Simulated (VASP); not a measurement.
Set up this calculation in VASP 6.6.1, as the native input.

```yaml
Task: single point
Functional: PBE
Dispersion: D3(BJ)
Potentials_or_basis: VASP PAW PBE potentials, release 64 (Sn_d, O)
Cutoff: 600 eV
k_mesh: 4 × 4 × 6
Occupations: gaussian, width 0.1 eV
Spin: no spin polarisation
Dipole_correction: no
Further_INCAR_settings: ALGO = Normal; EDIFF = 1e-06; NBANDS = 35
```

The structure of SnO2 lies in POSCAR:

```
SnO2
1.0
    4.7648181900      0.0000000000      0.0000000000
    0.0000000000      4.7648181900      0.0000000000
    0.0000000000      0.0000000000      3.2074997400
Sn O
2 4
Direct
    0.5000000000      0.5000000000      0.5000000000
    0.0000000000      0.0000000000      0.0000000000
    0.1940277100      0.8059722800      0.5000000000
    0.8059722800      0.1940277100      0.5000000000
    0.3059723100      0.3059723100      0.0000000000
    0.6940277200      0.6940277200      0.0000000000
```

The input as run:

INCAR

```
SYSTEM = SnO2
PREC = Accurate
ENCUT = 600
EDIFF = 1E-6
ISMEAR = 0
SIGMA = 0.1
LREAL = .False.
LASPH = .True.
NELM = 120
ALGO = Normal
ISIF = 2
LWAVE = .False.
LCHARG = .True.
GGA = PE
IVDW = 12
LELF = .True.
LVHAR = .True.
NBANDS = 35
GGA_COMPAT = .False.
```

KPOINTS

```
Automatic mesh
0
Gamma
  4 4 6
  0 0 0
```

Potentials or basis: VASP PAW PBE potentials, release 64 (Sn_d, O).

Command:

```console
$ cat potpaw_PBE.64/Sn_d/POTCAR potpaw_PBE.64/O/POTCAR > POTCAR
$ mpirun -np 1 vasp_std > vasp.out
```

It gave:

```
Pressure                   : 4.3 GPa
Largest force              : 0.045 eV/Å
Band gap on the k mesh     : 1.04 eV
Dispersion energy per atom : -0.219 eV
```

Caveat: the cell stands under pressure; spin-orbit coupling is left out, which moves the levels of the heavy elements.

It took 2.2 min on 1 thread of Intel Xeon 8481C (shared host), peak memory 0.24 GiB.
